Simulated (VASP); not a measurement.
Set up this calculation in VASP 6.6.1, as the native input.

```yaml
Task: single point
Functional: PBEsol
Potentials_or_basis: VASP PAW PBE potentials, release 64 (K_sv)
Cutoff: 520 eV
k_mesh: 8 × 8 × 6
Occupations: gaussian, width 0.15 eV
Spin: no spin polarisation
Dipole_correction: no
Further_INCAR_settings: ALGO = Fast; EDIFF = 1e-07; NBANDS = 16
```

The structure of K lies in POSCAR:

```
K
1.0
    2.2648217398     -4.0249641972      0.0457234480
    2.3540999498      4.0770787125      0.0554485719
    0.1621092928      0.0090961133      7.4076497187
K
2
Direct
    0.7803459488      0.3353346286      0.2962795351
    0.2196540512      0.6646653714      0.7037204649
```

This cell differs from its parent crystal: atoms moved at random and the cell strained at random.

One way to write it, as run:

INCAR

```
SYSTEM = K
PREC = Accurate
ENCUT = 520
EDIFF = 1E-7
ISMEAR = 0
SIGMA = 0.15
LREAL = .FALSE.
LASPH = .TRUE.
NELM = 60
ALGO = Fast
ISIF = 2
LWAVE = .FALSE.
LCHARG = .FALSE.
GGA = PS
NBANDS = 16
```

KPOINTS

```
regular mesh
0
G
  8 8 6
  0 0 0
```

Potentials or basis: VASP PAW PBE potentials, release 64 (K_sv).

The run is started by

```console
$ cat potpaw_PBE.64/K_sv/POTCAR > POTCAR
$ mpirun -np 1 vasp_std > vasp.out
```

It gave:

```json
{
 "Pressure": "0.4 GPa",
 "Largest force": "0.450 eV/Å",
 "Band gap on the k mesh": "zero (band 9 reaches 0.83 eV, above the bottom of band 10 at -1.25 eV)"
}
```

Caveat: the cell differs from its parent crystal (atoms moved at random and the cell strained at random); the PAW data sets were made with another functional, which shifts forces and pressure a little.

It took 16 min on 1 thread of Oxide Virtual Turin-like Processor, on a shared host, peak memory 0.46 GiB.
